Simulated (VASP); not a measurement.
Set up this calculation in VASP 6.6.1, as the native input.

```
Task                   : single point
Functional             : PBEsol
Potentials or basis    : VASP PAW PBE potentials, release 64 (Zn, C)
Cutoff                 : 600 eV
k mesh                 : 8 × 8 × 8
Occupations            : gaussian, width 0.01 eV
Spin                   : no spin polarisation
Dipole correction      : no
Further INCAR settings : ALGO = Normal; EDIFF = 1e-06; NBANDS = 17
```

The structure of ZnC2 lies in POSCAR:

```
ZnC2
1.0
   -1.8609692837      1.8609692837      2.5231954889
    1.8609692837     -1.8609692837      2.5231954889
    1.8609692837      1.8609692837     -2.5231954889
Zn C
1 2
Direct
    0.0000000000      0.0000000000      0.0000000000
    0.6232797312      0.6232797312      0.0000000000
    0.3767202688      0.3767202688      0.0000000000
```

One way to write it, as run:

INCAR

```
PREC     = Accurate       # precision mode
ENCUT    = 600            # plane-wave cutoff, eV
EDIFF    = 1E-6           # SCF threshold, eV
ISMEAR   = 0              # smearing method
SIGMA    = 0.01           # smearing width, eV
LREAL    = False          # projectors in reciprocal space
LASPH    = True           # aspherical terms in the spheres
NELM     = 120            # most SCF steps
ALGO     = Normal         # electronic algorithm
ISIF     = 2              # what is computed and relaxed
LWAVE    = False          # write WAVECAR
LCHARG   = False          # write CHGCAR
GGA      = PS             # functional
NBANDS   = 17             # bands
GGA_COMPAT= False
```

KPOINTS

```
regular mesh
0
Gamma
  8 8 8
```

Potentials or basis: VASP PAW PBE potentials, release 64 (Zn, C).

The run is started by

```bash
$ cat potpaw_PBE.64/Zn/POTCAR potpaw_PBE.64/C/POTCAR > POTCAR
$ mpirun -np 1 vasp_std > vasp.out
```

Results of the run:

The pressure is 6.4 GPa and the largest force is 0.089 eV/Å. The band gap on the k mesh is 2.52 eV (least direct gap 3.83 eV).

Caveat: the cell stands under pressure; the PAW data sets were made with another functional, which shifts forces and pressure a little.

It took 49 s on 1 thread of Intel Xeon 8481C, on a shared host, peak memory 0.19 GiB.
